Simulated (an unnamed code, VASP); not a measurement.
**Two plane-wave programs on InSb**

```xyz
2
Lattice="0.0437 3.3232 3.3232 3.3232 0.0437 3.3232 3.3232 3.3232 0.0437" Properties=species:S:1:pos:R:3 pbc="T T T"
In    0.0066    0.0066    0.0066
Sb    1.6660    1.6660    1.6660
```

Change from the starting cell: shear_111 strain +2.0%.

Alike in both runs: task single point; functional HSE06; k mesh 4 × 4 × 4; occupations fermi-dirac, width 0.02 eV; no spin polarisation.

|  | VASP | unnamed code |
| --- | --- | --- |
| version | VASP 6.6.1 | unnamed code |
| potentials or method | VASP PAW PBE potentials, release 64 (In_d, Sb) | plane waves, PAW |
| plane-wave cutoff (eV) | 520 | 420 |
| valence electrons in the cell | 18 | 28 |

The unnamed code gave:

| Property | Result |
| --- | --- |
| pressure (GPa) | -0.9 |
| traceless stress, the component that is largest in VASP (GPa) | -0.35 |
| rms of the force components (eV/Å) | 0.013 |

Problem. What did VASP give for the same quantities?

Solution. Pressure (GPa): -1.4; traceless stress, the component that is largest in VASP (GPa): -0.36; rms of the force components (eV/Å): 0.015.

Atom by atom the forces differ by 0.002 eV/Å (rms over components). VASP's potentials hold 18 valence electrons a cell and the unnamed code's 28, so a difference there can come from the potentials and not from the codes. The unnamed code's warnings: stress exchange threshold loose, stress scf threshold loose.

Neither program's run includes spin-orbit coupling.
